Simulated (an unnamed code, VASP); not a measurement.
## Hf5S3 in VASP and in the unnamed code

```
CELL_PARAMETERS angstrom
-3.25911 3.25911 3.39831
3.25911 -3.25911 3.39831
3.25911 3.25911 -3.39831
ATOMIC_POSITIONS crystal
Hf 0.50000 0.50000 0.50000
Hf 0.00000 0.00000 0.50000
Hf 0.50000 0.00000 0.00000
Hf 0.00000 0.50000 0.00000
Hf 0.00000 0.00000 0.00000
S 0.50000 0.00000 0.50000
S 0.00000 0.50000 0.50000
S 0.50000 0.50000 0.00000
```

Change from the starting cell: species swapped into the Li3Mg5 type (I4/mmm, No. 139).

Alike in both runs: functional PBE; k mesh 3 × 3 × 3; occupations gaussian, width 0.2 eV; no spin polarisation.

The unnamed code relaxed the structure, and its values are those at the end. VASP's run is a single point on that final structure, the one shown.

|  | VASP | unnamed code |
| --- | --- | --- |
| version | VASP 6.6.1 | unnamed code |
| potentials or method | VASP PAW PBE potentials, release 64 (Hf_pv, S) | scalar-relativistic, plane waves, PAW |
| plane-wave cutoff (eV) | 500 | 420 |
| valence electrons in the cell | 68 | 148 |

```csv
,VASP,unnamed code,unnamed code less VASP
gap on the k mesh at the Fermi level (eV),none,none,-
pressure (GPa),-0.6,0.1,+0.77
```

A gap of «none» marks a metal or a gap that the smearing closes. VASP's potentials hold 68 valence electrons a cell and the unnamed code's 148, so a difference there can come from the potentials and not from the codes.

The k mesh is coarse, so the values compare programs but aren't converged. Spin-orbit coupling is off throughout.

How long it took:

|  | VASP | unnamed code |
| --- | --- | --- |
| wall time | not given | 200 s |
| run on | 1 core | 1 thread |
| processor | Intel Xeon 8259CL | AMD EPYC 7571 |
| launch command | `mpirun -np 1 vasp_std > vasp.out` | `dft run input.yaml --threads 1 --pin off --max-ram 2560MiB --backend cpu --events-out ev --progress --plain --runs-dir out` |

Each run was timed once on a host shared with other jobs, which can slow it. The unnamed code's time covers its whole relaxation, of 8 steps. The unnamed code was a development build.
